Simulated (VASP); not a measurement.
Li5Cu, 6 atoms in the cell. The cell holds a slab with vacuum, 6 atoms: a = 3.477 Å, b = 3.477 Å, c = 25.954 Å, α = 90.00°, β = 90.00°, γ = 90.00°. 

| Property | Result |
| --- | --- |
| Program | VASP 6.6.1 |
| Task | single point |
| Functional | r2SCAN |
| Potentials or basis | VASP PAW PBE potentials, release 64 (Li_sv, Cu) |
| Cutoff | 520 eV |
| k mesh | 8 × 8 × 1 |
| Occupations | gaussian, width 0.1 eV |
| Spin | no spin polarisation |
| Dipole correction | yes |
| Further INCAR settings | ALGO = Normal; EDIFF = 1e-07; NBANDS = 22 |

Potentials or basis: VASP PAW PBE potentials, release 64 (Li_sv, Cu).

Launch:

```sh
$ cat potpaw_PBE.64/Li_sv/POTCAR potpaw_PBE.64/Cu/POTCAR > POTCAR
$ cp INCAR.step1 INCAR
$ mpirun -np 1 vasp_std > vasp.out
$ cp INCAR.step2 INCAR
$ mpirun -np 1 vasp_std > vasp.out
```

Hardware: 1 thread of Intel(R) Xeon(R) 6975P-C (Granite Rapids) (shared host).

How long does it take, and how much memory?

Run time: 16 min on 1 thread of Intel(R) Xeon(R) 6975P-C (Granite Rapids) (shared host), peak memory 0.47 GiB. Counts: k points 15.
